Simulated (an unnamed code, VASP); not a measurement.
**One calculation of ZnSb, two programs**

Contents of INCAR:

```
SYSTEM = ZnSb
ALGO     = Normal         ! electronic algorithm
EDIFF    = 1E-6           ! SCF threshold, eV
ENCUT    = 500            ! plane-wave cutoff, eV
GGA      = CA             ! functional
GGA_COMPAT= .False.      
ISIF     = 2              ! what is computed and relaxed
ISMEAR   = 1              ! smearing method
LASPH    = .True.         ! aspherical terms in the spheres
LCHARG   = .False.        ! write CHGCAR
LREAL    = .False.        ! projectors in reciprocal space
LWAVE    = .False.        ! write WAVECAR
NBANDS   = 16             ! bands
NELM     = 120            ! most SCF steps
PREC     = Accurate       ! precision mode
SIGMA    = 0.0362         ! smearing width, eV
```

File KPOINTS:

```
k-points
0
Gamma
  5 5 5
  0 0 0
```

POSCAR

```
ZnSb
1.0
    3.5759530000      0.0000000000      0.0000000000
    0.0000000000      3.5759530000      0.0000000000
    0.0000000000      0.0000000000      3.5759530000
Zn Sb
1 1
Direct
    0.5000000000      0.5000000000      0.5000000000
    0.0000000000      0.0000000000      0.0000000000
```

Input for the unnamed code:

```yaml
crystal:
  lattice:
    - [3.575953, 0.0, 0.0]
    - [0.0, 3.575953, 0.0]
    - [0.0, 0.0, 3.575953]
  atoms:
    - { symbol: Zn, position: [0.5, 0.5, 0.5] }
    - { symbol: Sb, position: [0.0, 0.0, 0.0] }
  symmetry: { tolerance: 0.0003 }
kpoints:
  mp_grid: { grid: [5, 5, 5], shift: [0, 0, 0] }
magnetization:
  spin_polarized: false
scf:
  occupations: { method: cold, width: 0.0362 }
  mixing: { preconditioner: ldos }
hamiltonian:
  pseudopotentials: { kind: paw }
  xc: lda
basis:
  ecutwfc: 420
output:
  forces: true
  stress: true
  eigenvalues: true
```

Alike in both runs: task single point; functional LDA; k mesh 5 × 5 × 5; no spin polarisation.

|  | VASP | unnamed code |
| --- | --- | --- |
| version | VASP 6.6.1 | unnamed code |
| potentials or method | VASP PAW LDA potentials, release 64 (Zn, Sb), cutoff 500 eV | PAW plane waves |
| occupations | methfessel-paxton of order 1, width 0.0362 eV | cold, width 0.0362 eV |
| valence electrons in the cell | 17 | 27 |

The unnamed code gave:

| Property | Result |
| --- | --- |
| gap on the k mesh at the Fermi level (eV) | none |
| pressure (GPa) | -6.9 |

What did VASP give for the same quantities?

gap on the k mesh at the Fermi level (eV): none; pressure (GPa): -6.8.

LDA's correlation is that of Perdew and Zunger in VASP and of Perdew and Wang (1992) in the unnamed code. A gap of «none» marks a metal or a gap that the smearing closes. VASP's potentials hold 17 valence electrons a cell and the unnamed code's 27, so a difference there can come from the potentials and not from the codes.

Spin-orbit coupling is off throughout.
